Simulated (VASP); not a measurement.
Wanted: the native input for a VASP 6.6.1 run.

| Property | Result |
| --- | --- |
| Task | single point |
| Functional | PBEsol |
| Potentials or basis | VASP PAW PBE potentials, release 64 (Li_sv, H) |
| Cutoff | 520 eV |
| k mesh | 9 × 9 × 2 |
| Occupations | gaussian, width 0.05 eV |
| Spin | no spin polarisation |
| Dipole correction | no |
| Further INCAR settings | ALGO = Normal; EDIFF = 1e-06; NBANDS = 24 |

The structure of LiH lies in POSCAR:

```
LiH
1.0
    1.9895719486     -1.9895719486      0.0000000000
    1.9895719486      0.0000000000     -1.9895719486
    8.2469629288      8.2469629288      8.2469629288
Li H
6 6
Direct
    1.0000000000      0.0000000000      0.3618735707
    0.3333333333      0.3333333333      0.2010408726
    0.6666666667      0.6666666667      0.5227062689
    1.0000000000      1.0000000000      0.8443716651
    0.3333333333      0.3333333333      0.6835389670
    0.6666666667      0.6666666667      0.0402081745
    0.6666666667      0.6666666667      0.2814572217
    0.0000000000      0.0000000000      0.1206245236
    0.3333333333      0.3333333333      0.4422899198
    0.6666666667      0.6666666667      0.7639553160
    1.0000000000      1.0000000000      0.6031226179
    0.3333333333      0.3333333333      0.9247880141
```

This cell differs from its parent crystal: the distance across one plane changed.

The input as run:

INCAR

```
  PREC = Accurate
  ENCUT = 520
  EDIFF = 1E-6
  ISMEAR = 0
  SIGMA = 0.05
  LREAL = False
  LASPH = True
  NELM = 100
  ALGO = Normal
  ISIF = 2
  LWAVE = False
  LCHARG = True
  GGA = PS
  LELF = True
  LVHAR = True
  NBANDS = 24
```

KPOINTS

```
Automatic mesh
0
Gamma
  9 9 2
```

Potentials or basis: VASP PAW PBE potentials, release 64 (Li_sv, H).

Launch:

```console
$ cat potpaw_PBE.64/Li_sv/POTCAR potpaw_PBE.64/H/POTCAR > POTCAR
$ mpirun -np 1 vasp_std > vasp.out
```

Results of the run:

```
Largest force          : 0.892 eV/Å
Band gap on the k mesh : 2.61 eV
```

Caveat: the cell differs from its parent crystal (the distance across one plane changed); the PAW data sets were made with another functional, which shifts forces and pressure a little.

Run time: 77 s on 1 thread of Oxide Virtual Turin-like Processor, on a shared host, peak memory 0.21 GiB.
